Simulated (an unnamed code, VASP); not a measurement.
# CaSe2 in VASP and in the unnamed code

POSCAR

```
CaSe2
1.0
    3.4664560000      0.0000000000      0.0000000000
   -1.7332280000      3.0020440000      0.0000000000
    0.0000000000      0.0000000000     13.6883820000
Ca Se
2 4
Direct
    0.3333300000      0.6666700000      0.2500000000
    0.6666600000      0.3333300000      0.7500000000
    0.3333300000      0.6666700000      0.6211000000
    0.6666600000      0.3333300000      0.1211000000
    0.3333300000      0.6666700000      0.8789000000
    0.6666700000      0.3333400000      0.3789000000
```

INCAR.step1

```
SYSTEM = CaSe2
PREC = Accurate
ENCUT = 520
ISMEAR = -1
SIGMA = 0.0248
LREAL = .FALSE.
LASPH = .TRUE.
NELM = 100
NBANDS = 31
ISYM = 0
GGA = PE
ALGO = Normal
EDIFF = 1E-4
LWAVE = .TRUE.
LCHARG = .FALSE.
```

Contents of INCAR.step2:

```
SYSTEM = CaSe2
PREC = Accurate
ENCUT = 520
EDIFF = 1E-6
ISMEAR = -1
SIGMA = 0.0248
LREAL = .FALSE.
LASPH = .TRUE.
NELM = 100
ALGO = Normal
ISIF = 2
LWAVE = .FALSE.
LCHARG = .FALSE.
METAGGA = R2SCAN
LMIXTAU = .TRUE.
NBANDS = 31
ISYM = 0
ISTART = 1
```

Contents of KPOINTS:

```
regular mesh
0
G
  6 6 2
  0 0 0
```

Input for the unnamed code:

```yaml
crystal:
  lattice:
    - [3.466456, 0.0, 0.0]
    - [-1.733228, 3.002044, 0.0]
    - [0.0, 0.0, 13.688382]
  atoms:
    - { symbol: Ca, position: [0.33333, 0.66667, 0.25] }
    - { symbol: Ca, position: [0.66666, 0.33333, 0.75] }
    - { symbol: Se, position: [0.33333, 0.66667, 0.6211] }
    - { symbol: Se, position: [0.66666, 0.33333, 0.1211] }
    - { symbol: Se, position: [0.33333, 0.66667, 0.8789] }
    - { symbol: Se, position: [0.66667, 0.33334, 0.3789] }
  symmetry: { detect: false }
kpoints:
  mp_grid: { grid: [6, 6, 2], shift: [0, 0, 0] }
magnetization:
  spin_polarized: false
scf:
  occupations: { method: fermi_dirac, width: 0.0248 }
hamiltonian:
  pseudopotentials: { kind: paw }
  xc: r2scan
basis:
  ecutwfc: 500
  xc_grid: 2
output:
  forces: true
  stress: true
  eigenvalues: true
```

Alike in both runs: task single point; functional r2SCAN; k mesh 6 × 6 × 2; occupations fermi-dirac, width 0.0248 eV; no spin polarisation.

|  | VASP | unnamed code |
| --- | --- | --- |
| version | VASP 6.6.1 | unnamed code |
| potentials or method | VASP PAW PBE potentials, release 64 (Ca_sv, Se) | PAW plane waves |
| plane-wave cutoff (eV) | 520 | 500 |
| valence electrons in the cell | 44 | 84 |

The unnamed code gave:

```
gap on the k mesh at the Fermi level (eV)                     : none
pressure (GPa)                                                : 14.5
traceless stress, the component that is largest in VASP (GPa) : 5.47
rms of the force components (eV/Å)                            : 1.188
```

Q: Estimate VASP's values.

A: gap on the k mesh at the Fermi level (eV): none; pressure (GPa): 14.9; traceless stress, the component that is largest in VASP (GPa): 5.51; rms of the force components (eV/Å): 1.215.

VASP's potentials were made for PBE, not for r2SCAN. Atom by atom the forces differ by 0.027 eV/Å (rms over components). A gap of «none» marks a metal or a gap that the smearing closes. VASP's potentials hold 44 valence electrons a cell and the unnamed code's 84, so a difference there can come from the potentials and not from the codes.

How long it took:

- unnamed code: 42 s of wall time on 1 thread of an Intel Xeon Platinum 8375C (Ice Lake), started by `dft run input.yaml --threads 1 --pin off --max-ram 2560MiB --backend cpu --events-out ev --progress --plain --runs-dir out`.

Each time is that of a single run on a host shared with other jobs, which can slow it. A run may also have computed things that aren't shown. The unnamed code was a development build. These times show the scale of the cost.
